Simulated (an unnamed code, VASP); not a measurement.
## CuF in VASP and in the unnamed code

```
Cu F
1.0
     3.50866    0.00000    0.00000
    -1.75433    3.03859    0.00000
     0.00000    0.00000    5.08252
Cu F
2 2
Direct
  0.33333 0.66667 0.25000
  0.66667 0.33333 0.75000
  0.66667 0.33333 0.25000
  0.33333 0.66667 0.75000
```

Alike in both runs: task single point; functional PBE; k mesh 6 × 6 × 4; occupations fermi-dirac, width 0.02 eV; no spin polarisation.

|  | VASP | unnamed code |
| --- | --- | --- |
| version | VASP 6.6.1 | unnamed code |
| potentials or method | VASP PAW PBE potentials, release 64 (Cu_sv_GW, F_h) | plane waves |
| plane-wave cutoff (eV) | 1350 | 500 |
| valence electrons in the cell | 52 | 52 |

```tsv
	VASP	unnamed code	unnamed code less VASP
pressure (GPa)	4.2	4.4	+0.24
traceless stress, the component that is largest in VASP (GPa)	-0.69	-0.58	+0.111
```

Cost of the runs:

- unnamed code: 1.6 s of wall time on 4 threads (processor not recorded), started by `dft run input.yaml --threads 4 --pin off --max-ram 3686MiB --backend cpu --events-out ev --progress --plain --runs-dir out`.

Each time is that of a single run on a shared host, so it is rough. A time includes anything else that the run computed. The unnamed code was a development build. These times show the scale of the cost.
